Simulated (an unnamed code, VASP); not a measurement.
**Two plane-wave programs on CdTe**

```
CELL_PARAMETERS angstrom
0.00000 3.21948 3.21948
3.21948 0.00000 3.21948
3.21948 3.21948 0.00000
ATOMIC_POSITIONS crystal
Cd 0.00000 0.00000 0.00000
Te 0.25000 0.25000 0.25000
```

Alike in both runs: task single point; functional HSE06; k mesh 4 × 4 × 4; occupations gaussian, width 0.02 eV; no spin polarisation.

|  | VASP | unnamed code |
| --- | --- | --- |
| version | VASP 6.6.1 | unnamed code |
| potentials or method | VASP PAW PBE potentials, release 64 (Cd, Te) | scalar-relativistic, plane waves, PAW |
| plane-wave cutoff (eV) | 520 | 420 |
| valence electrons in the cell | 18 | 36 |

VASP gave:

```
gap on the k mesh at the Fermi level (eV) : 1.63
least direct gap on the mesh (eV)         : 1.63
pressure (GPa)                            : 2.8
```

Estimate the unnamed code's values.

gap on the k mesh at the Fermi level (eV): 1.72; least direct gap on the mesh (eV): 1.72; pressure (GPa): 2.8.

VASP's potentials hold 18 valence electrons a cell and the unnamed code's 36, so a difference there can come from the potentials and not from the codes. The unnamed code's warnings: stress exchange threshold loose, stress scf threshold loose.

The k mesh is coarse, so the values compare programs but aren't converged. Spin-orbit coupling is off throughout.

Run times:

|  | VASP | unnamed code |
| --- | --- | --- |
| wall time | not given | 7 s |
| run on | 1 core | 4 threads |
| processor | Intel Xeon Platinum 8259CL (Skylake/Cascade Lake) | Intel Xeon Platinum 8375C (Ice Lake) |
| launch command | `mpirun -np 1 vasp_std > vasp.out` | `dft run input.yaml --threads 4 --pin off --max-ram 10240MiB --backend cpu --events-out ev --progress --plain --runs-dir out` |

Each run was timed once on a host shared with other jobs, which can slow it. A run may also have computed things that aren't shown. The unnamed code was a development build. These times show the scale of the cost.
